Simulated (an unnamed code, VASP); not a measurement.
# Rb3Ag: VASP beside the unnamed code

```
Rb Ag
1.0
     5.07961   -0.00761    0.00090
    -0.01224    8.69605    0.03579
     0.00260    0.05667   12.76759
Rb Ag
6 2
Cartesian
  2.5412 4.4263 10.5967
  -0.0313 8.7772 10.6140
  2.5424 4.3531 2.2089
  -0.0342 8.7039 2.2234
  2.5604 1.4032 6.3901
  0.0270 5.7603 6.4090
  -0.0001 2.9337 0.0118
  2.5004 7.2772 0.0296
```

Change from the starting cell: cell x2, atoms moved at random (sigma 0.15 Å) and cell strained at random (1.5 %), then relaxed without symmetry.

Alike in both runs: functional PBE; k mesh 4 × 4 × 2; occupations gaussian, width 0.2 eV; no spin polarisation.

The unnamed code relaxed the structure, and its values are those at the end. VASP's run is a single point on that final structure, the one shown.

|  | VASP | unnamed code |
| --- | --- | --- |
| version | VASP 6.6.1 | unnamed code |
| potentials or method | VASP PAW PBE potentials, release 64 (Rb_sv, Ag) | scalar-relativistic, plane waves, PAW |
| plane-wave cutoff (eV) | 520 | 420 |
| valence electrons in the cell | 76 | 92 |

|  | VASP | unnamed code | unnamed code less VASP |
| --- | --- | --- | --- |
| gap on the k mesh at the Fermi level (eV) | none | none | - |
| pressure (GPa) | 0.0 | 0.0 | 0.00 |

A gap of «none» marks a metal or a gap that the smearing closes. VASP's potentials hold 76 valence electrons a cell and the unnamed code's 92, so a difference there can come from the potentials and not from the codes.

How long it took:

- unnamed code: 221 s of wall time on 1 thread of an Intel Xeon Platinum 8375C (Ice Lake), started by `dft run input.yaml --threads 1 --pin off --max-ram 2560MiB --backend cpu --events-out ev --progress --plain --runs-dir out`.

Each time is that of a single run on a shared host, so it is rough. The unnamed code's time covers its whole relaxation, of 6 steps. The unnamed code was a development build. These times show the scale of the cost.
